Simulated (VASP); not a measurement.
# Rh (P6_3/mmc) in VASP: a series of runs

The runs below take Rh through single point, with PBE.

Everything below comes from runs of VASP 6.6.1. Logs are shortened: lines on timing, memory, paths and dates and some standing lists are left out, and cuts for length are marked.

## (1) The cell of the first run

Symmetry: P6_3/mmc, No. 194, hexagonal system. The conventional cell has a = 2.761 Å, b = 2.761 Å, c = 4.450 Å, α = 90.00°, β = 90.00°, γ = 120.00°. Within 3.6 Å of Rh (site symmetry -6m2) lie 12 Rh at 2.74 to 2.76 Å.

This isn't the form of Rh at room conditions, which is fcc.

## (2) Single point, PBE (14.69 Å³/atom)

File INCAR:

```
PREC     = Accurate       # precision mode
ENCUT    = 520            # plane-wave cutoff, eV
EDIFF    = 1E-6           # SCF threshold, eV
ISMEAR   = -1             # smearing method
SIGMA    = 0.1            # smearing width, eV
LREAL    = False          # projectors in reciprocal space
LASPH    = True           # aspherical terms in the spheres
NELM     = 100            # most SCF steps
ALGO     = Normal         # electronic algorithm
ISIF     = 2              # what is computed and relaxed
LWAVE    = False          # write WAVECAR
LCHARG   = False          # write CHGCAR
GGA      = PE             # functional
NBANDS   = 22             # bands
```

File KPOINTS:

```
regular mesh
0
Gamma
  22 22 12
```

File POSCAR:

```
Rh
1.0
    2.7612769577      0.0000000000      0.0000000000
   -1.3806384788      2.3913359923      0.0000000000
    0.0000000000      0.0000000000      4.4501519154
Rh
2
Direct
    0.3333333333      0.6666666667      0.2500000000
    0.6666666667      0.3333333333      0.7500000000
```

Potentials or basis: VASP PAW PBE potentials, release 64 (Rh_pv).

On the command line:

```bash
$ cat potpaw_PBE.64/Rh_pv/POTCAR > POTCAR
$ mpirun -np 1 vasp_std > vasp.out
```

OUTCAR:

```text
PREC = Accurate
   ENCUT = 520
   EDIFF = 1E-6
   ISMEAR = -1
   LREAL = False
   LASPH = True
   NELM = 100
   ISIF = 2
   GGA = PE

 ion  position               nearest neighbor table
   1  0.333  0.667  0.250-   2 2.74   2 2.74   2 2.74   2 2.74   2 2.74   2 2.74
   2  0.667  0.333  0.750-   1 2.74   1 2.74   1 2.74   1 2.74   1 2.74   1 2.74

  LATTYP: Found a hexagonal cell.
 ALAT       =     2.7612769577
 C/A-ratio  =     1.6116282371

  Lattice vectors:

 A1 = (   2.7612769577,   0.0000000000,   0.0000000000)
 A2 = (  -1.3806384788,   2.3913359923,   0.0000000000)
 A3 = (   0.0000000000,   0.0000000000,   4.4501519154)

Analysis of symmetry for initial positions (statically):
=====================================================================
 Subroutine PRICEL returns:
 Original cell was already a primitive cell.

 Routine SETGRP: Setting up the symmetry group for a
 hexagonal supercell.

 Subroutine GETGRP returns: Found 24 space group operations
 (whereof 12 operations were pure point group operations)
 out of a pool of 24 trial point group operations.

The static configuration has the point symmetry D_3d.
 The point group associated with its full space group is D_6h.

Analysis of symmetry for dynamics (positions and initial velocities):
=====================================================================
 Subroutine PRICEL returns:
 Original cell was already a primitive cell.

 Routine SETGRP: Setting up the symmetry group for a
 hexagonal supercell.

 Subroutine GETGRP returns: Found 24 space group operations
 (whereof 12 operations were pure point group operations)
 out of a pool of 24 trial point group operations.

The dynamic configuration has the point symmetry D_3d.
 The point group associated with its full space group is D_6h.

 Subroutine INISYM returns: Found 24 space group operations
 (whereof 12 operations are pure point group operations),
 and found     1 'primitive' translations

----------------------------------------------------------------------------------------

                                     Primitive cell

  volume of cell :      29.3850

  direct lattice vectors                    reciprocal lattice vectors
     2.761276958  0.000000000  0.000000000     0.362151286  0.209088142  0.000000000
    -1.380638479  2.391335992  0.000000000     0.000000000  0.418176284  0.000000000
     0.000000000  0.000000000  4.450151915     0.000000000  0.000000000  0.224711430

  length of vectors
     2.761276958  2.761276958  4.450151915     0.418176284  0.418176284  0.224711430

  position of ions in fractional coordinates (direct lattice)
     0.333333333  0.666666667  0.250000000
     0.666666667  0.333333333  0.750000000

  ion indices of the primitive-cell ions
   primitive index   ion index
                 1           1
                 2           2

----------------------------------------------------------------------------------------

 KPOINTS: regular mesh

Automatic generation of k-mesh.
 Grid dimensions read from file:
 generate k-points for:   22   22   12

 Generating k-lattice:

  Cartesian coordinates                     Fractional coordinates (reciprocal lattice)
     0.016461422  0.009504006  0.000000000     0.045454545  0.000000000  0.000000000
     0.000000000  0.019008013  0.000000000     0.000000000  0.045454545  0.000000000
     0.000000000  0.000000000  0.018725952     0.000000000  0.000000000  0.083333333

  Length of vectors
     0.019008013  0.019008013  0.018725952

  Shift w.r.t. Gamma in fractional coordinates (k-lattice)
     0.000000000  0.000000000  0.000000000

 Subroutine IBZKPT returns following result:
 ===========================================

 Found    364 irreducible k-points:

 Following reciprocal coordinates:
            Coordinates               Weight
  0.000000  0.000000  0.000000      1.000000
  0.045455 -0.000000  0.000000      6.000000
  0.090909 -0.000000  0.000000      6.000000
  0.136364  0.000000  0.000000      6.000000
  0.181818  0.000000  0.000000      6.000000
  0.227273  0.000000  0.000000      6.000000
[... 16 lines left out ...]
  0.090909  0.090909  0.000000      6.000000
  0.136364  0.090909  0.000000     12.000000
 [... further k-points ...]
   k-points           NKPTS =    364   k-points in BZ     NKDIM =    364   number of bands    NBANDS=     22
   number of dos      NEDOS =    301   number of ions     NIONS =      2
   total plane-waves  NPLWV =  20736
   dimension x,y,z NGX =    24 NGY =   24 NGZ =   36
   dimension x,y,z NGXF=    48 NGYF=   48 NGZF=   72
   ions per type =               2
   NGX,Y,Z   is equivalent  to a cutoff of  14.45, 14.45, 13.45 a.u.
   NGXF,Y,Z  is equivalent  to a cutoff of  28.90, 28.90, 26.90 a.u.
 SYSTEM =  unknown system
   PREC   = accura    normal or accurate (medium, high low for compatibility)
   ISTART =      0    job   : 0-new  1-cont  2-samecut
   ICHARG =      2    charge: 1-file 2-atom 10-const
   ISPIN  =      1    spin polarized calculation?
   LNONCOLLINEAR =      F non collinear calculations
   LSORBIT =      F    spin-orbit coupling
   LASPH  =      T    aspherical Exc in radial PAW
   ENCUT  =  520.0 eV  38.22 Ry    6.18 a.u.   5.13  5.13  8.27*2*pi/ulx,y,z
   NELM   =    100;   NELMIN=  2; NELMDL= -5     # of ELM steps
   EDIFF  = 0.1E-05   stopping-criterion for ELM
   LREAL  =      F    real-space projection
   EDIFFG = 0.1E-04   stopping-criterion for IOM
   NSW    =      0    number of steps for IOM
   IBRION =     -1    ionic relax: 0-MD 1-quasi-New 2-CG
   NFREE  =      0    steps in history (QN), initial steepest desc. (CG)
   ISIF   =      2    stress and relaxation
   ISYM   =      2    0-nonsym 1-usesym 2-fastsym
   POTIM  = 0.5000    time-step for ionic-motion
   TEBEG  =    0.0;   TEEND  =   0.0 temperature during run
   PSTRESS=    0.0 pullay stress
   NELECT =      30.0000    total number of electrons
   NUPDOWN=      -1.0000    fix difference up-down
   EMIN   =  10.00;   EMAX   =-10.00  energy-range for DOS
   EFERMI =   0.00;   METHOD = LEGACY
   ISMEAR =    -1;   SIGMA  =   0.10  broadening in eV -4-tet -1-fermi 0-gaus
   EFERMI_NEDOS =   21; number of points for ismear=-14 and -15
   IALGO  =     38    algorithm
   IMIX   =      4    mixing-type and parameters
     AMIX     =   0.40;   BMIX     =  1.00
     AMIX_MAG =   1.60;   BMIX_MAG =  1.00
  volume/ion in A,a.u.               =      14.69        99.15
  Fermi-wavevector in a.u.,A,eV,Ry     =   1.648441  3.115102 36.971903  2.717358
  Thomas-Fermi vector in A             =   2.737730
   LORBIT       =      0    0 simple, 1 ext, 2 COOP (PROOUT), +10 PAW based schemes
   GGA     = PE    functional components
   LHFCALC =     F    Hartree Fock is set to
   AEXX    =    0.0000 exact exchange contribution
   IVDW    =     0    specifies the selected vdW correction
   LEPSILON=     F    determine dielectric tensor
   LRPA    =     F    only Hartree local field effects (RPA)
 non-spin polarized calculation
  energy-cutoff  :      520.00
  volume of cell :       29.38
 maximum number of plane-waves:       808
 NGX is ok and might be reduce to    24

 number of electron      30.0000003 magnetization

 Free energy of the ion-electron system (eV)
  ---------------------------------------------------
  ext. energy  EPLUGINS =         0.00000000
  ---------------------------------------------------
  free energy    TOTEN  =       -14.46619877 eV

  energy without entropy =      -14.34366339  energy(sigma->0) =      -14.40493108

 E-fermi :  10.8058     XC(G=0): -13.6052

 val. band max:       10.8025439617   @ k =   0.3636   0.0909   0.2500
 cond. band min:      10.8093799568   @ k =   0.3636   0.0000   0.2500
 fundamental gap:      0.0068359951
 Fermi energy:        10.8058429172

 k-point     1 :       0.0000    0.0000    0.0000
  band No.  band energies     occupation
      1     -36.1230      2.00000
      2     -35.5992      2.00000
      3     -35.5992      2.00000
      4     -35.5228      2.00000
      5     -35.5113      2.00000
      6     -35.5113      2.00000
[... 14 lines left out ...]
     21      28.9073      0.00000
     22      29.3899      0.00000

 k-point     2 :       0.0455   -0.0000    0.0000
  band No.  band energies     occupation
      1     -36.1191      2.00000
      2     -35.6077      2.00000
      3     -35.6020      2.00000
      4     -35.5245      2.00000
      5     -35.5202      2.00000
      6     -35.5127      2.00000
[... 14 lines left out ...]
     21      28.9838      0.00000
     22      29.4280      0.00000

 k-point     3 :       0.0909   -0.0000    0.0000
  band No.  band energies     occupation
      1     -36.1078      2.00000
      2     -35.6327      2.00000
      3     -35.6102      2.00000
      4     -35.5462      2.00000
      5     -35.5294      2.00000
      6     -35.5167      2.00000
[... 14 lines left out ...]
     21      29.1959      0.00000
     22      29.3792      0.00000

 k-point     4 :       0.1364    0.0000    0.0000
  band No.  band energies     occupation
      1     -36.0895      2.00000
      2     -35.6722      2.00000
      3     -35.6229      2.00000
      4     -35.5868      2.00000
      5     -35.5377      2.00000
      6     -35.5233      2.00000
[... 14 lines left out ...]
     21      29.0416      0.00000
     22      29.4683      0.00000

 k-point     5 :       0.1818    0.0000    0.0000
  band No.  band energies     occupation
      1     -36.0649      2.00000
      2     -35.7229      2.00000
      3     -35.6389      2.00000
      4     -35.6384      2.00000
      5     -35.5492      2.00000
      6     -35.5319      2.00000
[... 417 lines left out ...]
 k-point    22 :       0.4545    0.0455    0.0000
  band No.  band energies     occupation
      1     -36.0195      2.00000
      2     -35.9260      2.00000
      3     -35.8664      2.00000
      4     -35.7333      2.00000
      5     -35.6708      2.00000
      6     -35.5921      2.00000
[... 14 lines left out ...]
     21      23.2325      0.00000
     22      24.5319      0.00000

 k-point    23 :       0.0909    0.0909    0.0000
  band No.  band energies     occupation
      1     -36.0788      2.00000
      2     -35.6880      2.00000
      3     -35.6477      2.00000
      4     -35.5938      2.00000
      5     -35.5426      2.00000
      6     -35.5320      2.00000
[... 14 lines left out ...]
     21      27.9479      0.00000
     22      29.6503      0.00000

 k-point    24 :       0.1364    0.0909    0.0000
  band No.  band energies     occupation
      1     -36.0547      2.00000
      2     -35.7316      2.00000
      3     -35.6867      2.00000
      4     -35.6206      2.00000
      5     -35.5542      2.00000
      6     -35.5442      2.00000
[... 14 lines left out ...]
     21      26.9063      0.00000
     22      29.2134      0.00000

 [... further k-points ...]
[... 5 lines left out ...]
  --------------------------------------------------------------------------------------
  -------------------------------------------------------------------------------------
  Total       -1.6242748     -1.6242748     -1.6626206     -0.0000000      0.0000000      0.0000000
  in kB      -88.5614439    -88.5614439    -90.6521986     -0.0000000      0.0000000      0.0000000
  external PRESSURE =     -89.2583621 kB  Pullay stress =       0.0000000 kB

 VOLUME and BASIS-vectors are now :
 -----------------------------------------------------------------------------
  energy-cutoff  :      520.00
  volume of cell :       29.38
      direct lattice vectors                 reciprocal lattice vectors
     2.761276958  0.000000000  0.000000000     0.362151286  0.209088142  0.000000000
    -1.380638479  2.391335992  0.000000000     0.000000000  0.418176284  0.000000000
     0.000000000  0.000000000  4.450151915     0.000000000  0.000000000  0.224711430

 POSITION                                       TOTAL-FORCE (eV/Angst)
 -----------------------------------------------------------------------------------
     -0.00000      1.59422      1.11254        -0.000000     -0.000000      0.000000
      1.38064      0.79711      3.33761         0.000000      0.000000      0.000000
 -----------------------------------------------------------------------------------
    total drift:                               -0.000000      0.000000     -0.000000

  FREE ENERGIE OF THE ION-ELECTRON SYSTEM (eV)
  ---------------------------------------------------
  free  energy   TOTEN  =       -14.4661987663 eV

  energy  without entropy=      -14.3436633870  energy(sigma->0) =      -14.40493108
```

It took 4.5 min on 1 thread of Oxide Virtual Turin-like, shared host; peak memory 0.26 GiB.

What came out:

| Quantity | Value |
| --- | --- |
| Free energy | -14.4662 eV |
| Pressure | -8.9 GPa |
| Band gap on the k mesh | zero (bands 15 and 16 overlap by 2.13 eV) |

Stress tensor (GPa, compression positive):
```
-8.86  0.00  0.00
 0.00 -8.86  0.00
 0.00  0.00 -9.07
```

Caveat: the cell stands under tension.

## (3) Single point, PBE (15.26 Å³/atom)

This run uses another cell than the first one, of 15.26 Å³/atom.

File INCAR:

```
SYSTEM = Rh
ALGO     = Normal         ! electronic algorithm
EDIFF    = 1E-6           ! SCF threshold, eV
ENCUT    = 520            ! plane-wave cutoff, eV
GGA      = PE             ! functional
ISIF     = 2              ! what is computed and relaxed
ISMEAR   = -1             ! smearing method
LASPH    = .TRUE.         ! aspherical terms in the spheres
LCHARG   = .FALSE.        ! write CHGCAR
LREAL    = .FALSE.        ! projectors in reciprocal space
LWAVE    = .FALSE.        ! write WAVECAR
NBANDS   = 22             ! bands
NELM     = 100            ! most SCF steps
PREC     = Accurate       ! precision mode
SIGMA    = 0.1            ! smearing width, eV
```

File KPOINTS:

```
k-points
0
G
  22 22 12
  0 0 0
```

File POSCAR:

```
Rh
1.0
    2.7962335415      0.0000000000      0.0000000000
   -1.3981167707      2.4216092819      0.0000000000
    0.0000000000      0.0000000000      4.5064889329
Rh
2
Direct
    0.3333333333      0.6666666667      0.2500000000
    0.6666666667      0.3333333333      0.7500000000
```

Potentials or basis: VASP PAW PBE potentials, release 64 (Rh_pv).

On the command line:

```bash
$ cat potpaw_PBE.64/Rh_pv/POTCAR > POTCAR
$ mpirun -np 1 vasp_std > vasp.out
```

OUTCAR:

```text
SYSTEM = Rh
   EDIFF = 1E-6
   ENCUT = 520
   GGA = PE
   ISIF = 2
   ISMEAR = -1
   LASPH = .TRUE.
   LREAL = .FALSE.
   NELM = 100
   PREC = Accurate

 ion  position               nearest neighbor table
   1  0.333  0.667  0.250-   2 2.77   2 2.77   2 2.77   2 2.77   2 2.77   2 2.77
   2  0.667  0.333  0.750-   1 2.77   1 2.77   1 2.77   1 2.77   1 2.77   1 2.77

  LATTYP: Found a hexagonal cell.
 ALAT       =     2.7962335415
 C/A-ratio  =     1.6116282371

  Lattice vectors:

[... 789 lines left out ...]
------------------------ aborting loop because EDIFF is reached ----------------------------------------

  FORCE on cell =-STRESS in cart. coord.  units (eV):
  Direction    XX          YY          ZZ          XY          YZ          ZX
  --------------------------------------------------------------------------------------
  -------------------------------------------------------------------------------------
  Total       -2.9866287     -2.9866287     -3.0756226     -0.0000000     -0.0000000      0.0000000
  in kB     -156.8108111   -156.8108111   -161.4833720     -0.0000000     -0.0000000      0.0000000
  external PRESSURE =    -158.3683314 kB  Pullay stress =       0.0000000 kB

 VOLUME and BASIS-vectors are now :
 -----------------------------------------------------------------------------
  energy-cutoff  :      520.00
  volume of cell :       30.52
      direct lattice vectors                 reciprocal lattice vectors
     2.796233541  0.000000000  0.000000000     0.357623920  0.206474266  0.000000000
    -1.398116771  2.421609282  0.000000000     0.000000000  0.412948533  0.000000000
     0.000000000  0.000000000  4.506488933     0.000000000  0.000000000  0.221902242

 POSITION                                       TOTAL-FORCE (eV/Angst)
 -----------------------------------------------------------------------------------
     -0.00000      1.61441      1.12662        -0.000000     -0.000000      0.000000
      1.39812      0.80720      3.37987         0.000000      0.000000      0.000000
 -----------------------------------------------------------------------------------
    total drift:                               -0.000000      0.000000     -0.000000

  FREE ENERGIE OF THE ION-ELECTRON SYSTEM (eV)
  ---------------------------------------------------
  free  energy   TOTEN  =       -14.3786685531 eV

  energy  without entropy=      -14.2480846242  energy(sigma->0) =      -14.31337659
```

OSZICAR:

```text
N       E                     dE             d eps       ncg     rms          rms(c)
DAV:   1     0.324169595430E+03    0.32417E+03   -0.19019E+04 16086   0.156E+03
DAV:   2    -0.828708385574E+01   -0.33246E+03   -0.32087E+03 16664   0.466E+02
DAV:   3    -0.153099128495E+02   -0.70228E+01   -0.69709E+01 18560   0.763E+01
DAV:   4    -0.153571323055E+02   -0.47219E-01   -0.47214E-01 18108   0.632E+00
DAV:   5    -0.153578717049E+02   -0.73940E-03   -0.73939E-03 18866   0.822E-01    0.112E+01
DAV:   6    -0.144014215759E+02    0.95645E+00   -0.24802E+00 17702   0.164E+01    0.363E+00
DAV:   7    -0.143837503187E+02    0.17671E-01   -0.23743E-02 18146   0.128E+00    0.192E+00
DAV:   8    -0.143788253327E+02    0.49250E-02   -0.50934E-03 17328   0.814E-01    0.201E-01
DAV:   9    -0.143786623115E+02    0.16302E-03   -0.14575E-04 18788   0.136E-01    0.180E-02
DAV:  10    -0.143786689815E+02   -0.66701E-05   -0.79538E-06 17618   0.294E-02    0.334E-03
DAV:  11    -0.143786685531E+02    0.42841E-06   -0.30394E-07 10798   0.536E-03
   1 F= -.14378669E+02 E0= -.14313377E+02  d E =-.130584E+00
```

stdout:

```text
POSCAR found type information on POSCAR Rh
 POSCAR found :  1 types and       2 ions
 scaLAPACK will be used
 LDA part: xc-table for (Slater+PW92), standard interpolation
 POSCAR, INCAR and KPOINTS ok, starting setup
 FFT: planning ... GRIDC
 FFT: planning ... GRID_SOFT
 FFT: planning ... GRID
 WAVECAR not read
 entering main loop
```

It took 3.5 min on 1 thread of Oxide Virtual Turin-like, shared host; peak memory 0.27 GiB.

What came out:

| Property | Result |
| --- | --- |
| Free energy | -14.3787 eV |
| Pressure | -15.8 GPa |
| Band gap on the k mesh | zero (bands 15 and 16 overlap by 1.99 eV) |

Caveat: the cell stands under tension.
